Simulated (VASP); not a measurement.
# SmHf2H in VASP: notebook, part 2 of 2

VASP 6.6.1. The steps go on from the part before.

**5. Single point, PBE**

This run uses another cell than the first one, of 19.54 Å³/atom.

File INCAR:

```
PREC = Accurate ; ENCUT = 500
EDIFF = 1E-6 ; ISMEAR = 0
SIGMA = 0.2 ; LREAL = False
LASPH = True ; NELM = 200
ALGO = Normal ; ISIF = 2
LWAVE = False ; LCHARG = False
GGA = PE ; NBANDS = 24
GGA_COMPAT = False ; LMAXMIX = 6
```

File KPOINTS:

```
Automatic mesh
0
Gamma
  6 6 3
```

File POSCAR:

```
SmHf2H
1.0
    3.1147835999      0.0000000000      0.0000000000
    0.0000000000      3.1147835999      0.0000000000
    0.0000000000      0.0000000000      8.0572733876
Sm Hf H
1 2 1
Direct
    0.0000000000      0.0000000000      0.5000000000
    0.5000000000      0.5000000000      0.8233503282
    0.5000000000      0.5000000000      0.1766496718
    0.0000000000      0.0000000000      0.0000000000
```

Potentials or basis: VASP PAW PBE potentials, release 64 (Sm_3, Hf_pv, H), 4f in core.

The run is started by

```bash
cat potpaw_PBE.64/Sm_3/POTCAR potpaw_PBE.64/Hf_pv/POTCAR potpaw_PBE.64/H/POTCAR > POTCAR
mpirun -np 1 vasp_std > vasp.out
```

OUTCAR:

```text
PREC = Accurate
   ENCUT = 500
   EDIFF = 1E-6
   ISMEAR = 0
   LREAL = False
   LASPH = True
   NELM = 200
   ISIF = 2
   GGA = PE

 ion  position               nearest neighbor table
   1  0.000  0.000  0.500-   2 3.41   3 3.41   2 3.41   3 3.41   2 3.41   3 3.41   2 3.41   3 3.41

   2  0.500  0.500  0.823-   3 2.85   1 3.41   1 3.41   1 3.41   1 3.41
   3  0.500  0.500  0.177-   2 2.85   1 3.41   1 3.41   1 3.41   1 3.41
   4  0.000  0.000  0.000-

  LATTYP: Found a simple tetragonal cell.
 ALAT       =     3.1147835999
 C/A-ratio  =     2.5867843236

  Lattice vectors:

 A1 = (   3.1147835999,   0.0000000000,   0.0000000000)
 A2 = (   0.0000000000,   3.1147835999,   0.0000000000)
 A3 = (   0.0000000000,   0.0000000000,   8.0572733876)

Analysis of symmetry for initial positions (statically):
=====================================================================
 Subroutine PRICEL returns:
 Original cell was already a primitive cell.

 Routine SETGRP: Setting up the symmetry group for a
 simple tetragonal supercell.

 Subroutine GETGRP returns: Found 16 space group operations
 (whereof 16 operations were pure point group operations)
 out of a pool of 16 trial point group operations.

The static configuration has the point symmetry D_4h.

Analysis of symmetry for dynamics (positions and initial velocities):
=====================================================================
 Subroutine PRICEL returns:
 Original cell was already a primitive cell.

 Routine SETGRP: Setting up the symmetry group for a
 simple tetragonal supercell.

 Subroutine GETGRP returns: Found 16 space group operations
[... 114 lines left out ...]
   NUPDOWN=      -1.0000    fix difference up-down
   EMIN   =  10.00;   EMAX   =-10.00  energy-range for DOS
   EFERMI =   0.00;   METHOD = LEGACY
   ISMEAR =     0;   SIGMA  =   0.20  broadening in eV -4-tet -1-fermi 0-gaus
   EFERMI_NEDOS =   21; number of points for ismear=-14 and -15
   IALGO  =     38    algorithm
   IMIX   =      4    mixing-type and parameters
     AMIX     =   0.40;   BMIX     =  1.00
     AMIX_MAG =   1.60;   BMIX_MAG =  1.00
  volume/ion in A,a.u.               =      19.54       131.88
  Fermi-wavevector in a.u.,A,eV,Ry     =   1.215561  2.297078 20.103823  1.477589
  Thomas-Fermi vector in A             =   2.350944
   LORBIT       =      0    0 simple, 1 ext, 2 COOP (PROOUT), +10 PAW based schemes
   GGA     = PE    functional components
   LHFCALC =     F    Hartree Fock is set to
   AEXX    =    0.0000 exact exchange contribution
   IVDW    =     0    specifies the selected vdW correction
   LEPSILON=     F    determine dielectric tensor
   LRPA    =     F    only Hartree local field effects (RPA)
 non-spin polarized calculation
 Gauss-broadening in eV      SIGMA  =   0.20
  energy-cutoff  :      500.00
  volume of cell :       78.17
 maximum number of plane-waves:      1998
 NGX is ok and might be reduce to    24
   NGX = 11   NGY = 11   NGZ = 29

 number of electron      32.0000001 magnetization

 Free energy of the ion-electron system (eV)
  ---------------------------------------------------
  ext. energy  EPLUGINS =         0.00000000
  ---------------------------------------------------
  free energy    TOTEN  =       -26.39037104 eV

  energy without entropy =      -26.32444387  energy(sigma->0) =      -26.35740746

 E-fermi :   4.1870     XC(G=0): -10.8623

 val. band max:        4.1429291108   @ k =   0.5000   0.1667   0.0000
 cond. band min:       4.2210145563   @ k =   0.3333   0.0000   0.0000
 fundamental gap:      0.0780854455
 Fermi energy:         4.1870085873

 k-point     1 :       0.0000    0.0000    0.0000
  band No.  band energies     occupation
      1     -36.4025      2.00000
      2     -26.7857      2.00000
      3     -26.2248      2.00000
      4     -26.2248      2.00000
      5     -26.2232      2.00000
      6     -26.1675      2.00000
[... 529 lines left out ...]
     23       9.6529      0.00000
     24      10.3690      0.00000

------------------------ aborting loop because EDIFF is reached ----------------------------------------

  FORCE on cell =-STRESS in cart. coord.  units (eV):
  Direction    XX          YY          ZZ          XY          YZ          ZX
  --------------------------------------------------------------------------------------
  -------------------------------------------------------------------------------------
  Total       -0.2079051     -0.2079051     -0.0119517      0.0000000     -0.0000000      0.0000000
  in kB       -4.2611998     -4.2611998     -0.2449610      0.0000000     -0.0000000      0.0000000
  external PRESSURE =      -2.9224535 kB  Pullay stress =       0.0000000 kB

 VOLUME and BASIS-vectors are now :
 -----------------------------------------------------------------------------
  energy-cutoff  :      500.00
  volume of cell :       78.17
      direct lattice vectors                 reciprocal lattice vectors
     3.114783600  0.000000000  0.000000000     0.321049591  0.000000000  0.000000000
     0.000000000  3.114783600  0.000000000     0.000000000  0.321049591  0.000000000
     0.000000000  0.000000000  8.057273388     0.000000000  0.000000000  0.124111464

 POSITION                                       TOTAL-FORCE (eV/Angst)
 -----------------------------------------------------------------------------------
      0.00000      0.00000      4.02864        -0.000000     -0.000000      0.000000
      1.55739      1.55739      6.63396        -0.000000      0.000000      0.011033
      1.55739      1.55739      1.42331         0.000000      0.000000     -0.011033
      0.00000      0.00000      0.00000        -0.000000     -0.000000      0.000000
 -----------------------------------------------------------------------------------
    total drift:                                0.000000     -0.000000     -0.000000

  FREE ENERGIE OF THE ION-ELECTRON SYSTEM (eV)
  ---------------------------------------------------
  free  energy   TOTEN  =       -26.3903710420 eV

  energy  without entropy=      -26.3244438727  energy(sigma->0) =      -26.35740746
```

Run time: 36 s. Hardware: 1 thread of Intel Xeon Platinum 8375C at 2.90GHz (Ice Lake), shared host; peak memory 0.2 GiB.

What came out:

- Free energy: -26.3904 eV
- Pressure: -0.3 GPa
- Largest force: 0.011 eV/Å
- Band gap on the k mesh: zero (bands 16 and 17 overlap by 1.33 eV)

Forces on the atoms (eV/Å):
```
Sm   0.000  0.000  0.000
Hf   0.000  0.000  0.011
Hf   0.000  0.000 -0.011
H    0.000  0.000  0.000
```

Stress tensor (GPa, compression positive):
```
-0.43  0.00  0.00
 0.00 -0.43  0.00
 0.00  0.00 -0.02
```

Levels at points of the mesh, in eV from the Fermi level:
```
           k point  band 13  band 14  band 15  band 16  band 17  band 18  band 19  band 20
(0.00, 0.00, 0.00)    -3.43    -1.55    -1.53    -0.52    -0.09     1.05     1.56     2.40
(0.50, 0.00, 0.00)    -2.56    -1.85    -0.16     0.33     0.39     0.54     2.35     2.40
(0.50, 0.50, 0.00)    -1.40    -1.13    -1.13    -1.00    -1.00     1.08     1.18     3.37
```

Caveat: spin-orbit coupling is left out, which moves the levels of the heavy elements; the 4f electrons are frozen in the core, so they carry no moment and show no levels. Spin polarisation is off, so any magnetic state and its effect on volume and gap are missing.

**6. Single point, PBE**

This run uses another cell than the first one, of 23.00 Å³/atom.

File INCAR:

```
SYSTEM = SmHf2H
PREC = Accurate
ENCUT = 500
EDIFF = 1E-6
ISMEAR = 0
SIGMA = 0.2
LREAL = .FALSE.
LASPH = .TRUE.
NELM = 200
ALGO = Normal
ISIF = 2
LWAVE = .FALSE.
LCHARG = .FALSE.
GGA = PE
NBANDS = 24
GGA_COMPAT = .FALSE.
LMAXMIX = 6
```

File KPOINTS:

```
regular mesh
0
G
  5 5 4
  0 0 0
```

File POSCAR:

```
SmHf2H
1.0
    4.2250465615      0.0000000000      0.0000000000
    0.0000000000      4.2250465615      0.0000000000
    0.0000000000      0.0000000000      5.1537227403
Sm Hf H
1 2 1
Direct
    0.0000000000      0.0000000000      0.0291249119
    0.5000000000      0.0000000000      0.5289771479
    0.0000000000      0.5000000000      0.5289771479
    0.0000000000      0.0000000000      0.5328778324
```

Potentials or basis: VASP PAW PBE potentials, release 64 (Sm_3, Hf_pv, H), 4f in core.

The run is started by

```bash
cat potpaw_PBE.64/Sm_3/POTCAR potpaw_PBE.64/Hf_pv/POTCAR potpaw_PBE.64/H/POTCAR > POTCAR
mpirun -np 1 vasp_std > vasp.out
```

It took 45 s on 1 thread of Intel Xeon Platinum 8375C at 2.90GHz (Ice Lake), shared host; peak memory 0.21 GiB.

It converged, with:

| Quantity | Value |
| --- | --- |
| Free energy | -26.1642 eV |
| Pressure | 0.1 GPa |
| Largest force | 0.010 eV/Å |
| Band gap on the k mesh | zero (bands 16 and 17 overlap by 1.32 eV) |

Forces on the atoms (eV/Å):
```
Sm   0.000  0.000 -0.010
Hf   0.000  0.000  0.009
Hf   0.000  0.000  0.009
H    0.000  0.000 -0.007
```

Stress tensor (GPa, compression positive):
```
-0.03  0.00  0.00
 0.00 -0.03  0.00
 0.00  0.00  0.49
```

Levels at points of the mesh, in eV from the Fermi level:
| k point | band 14 | band 15 | band 16 | band 17 | band 18 | band 19 |
| --- | --- | --- | --- | --- | --- | --- |
| (0.00, 0.00, 0.00) | -1.33 | -1.04 | -1.04 | -1.01 | 1.81 | 3.32 |
| (0.00, 0.00, 0.50) | -1.24 | 0.17 | 0.17 | 0.37 | 0.49 | 1.19 |

Caveat: spin-orbit coupling is left out, which moves the levels of the heavy elements; the 4f electrons are frozen in the core, so they carry no moment and show no levels. Spin polarisation is off, so any magnetic state and its effect on volume and gap are missing.

**7. Summary**

| task | cell | k mesh | gap on the mesh (eV) | pressure (GPa) | largest force (eV/Å) |
| --- | --- | --- | --- | --- | --- |
| relaxation of cell and atoms | relaxed from a = 3.373, b = 3.373, c = 7.891 Å, 4 atoms, atomic positions A | 6 × 6 × 3 | none | -0.5 | 0.01 |
| single point | a = 4.017, b = 4.017, c = 5.291 Å, 4 atoms, atomic positions B | 5 × 5 × 5 | none | 0.5 | - |
| single point | a = 3.119, b = 3.119, c = 8.047 Å, 4 atoms, atomic positions C | 6 × 6 × 3 | none | -0.4 | 0.06 |
| single point | a = 3.115, b = 3.115, c = 8.057 Å, 4 atoms, atomic positions C | 6 × 6 × 3 | none | -0.3 | 0.01 |
| single point | a = 4.225, b = 4.225, c = 5.154 Å, 4 atoms, atomic positions D | 5 × 5 × 4 | none | 0.1 | 0.01 |

Alike in all rows: level PBE; potentials or basis VASP PAW PBE potentials, release 64 (Sm_3, Hf_pv, H), 4f in core; no spin polarisation; cutoff (eV) 500; smearing gaussian 0.2 eV.

Caveats: spin-orbit coupling is left out, which moves the levels of the heavy elements; the 4f electrons are frozen in the core, so they carry no moment and show no levels.

Absolute energies hang on the potentials; compare differences alone.
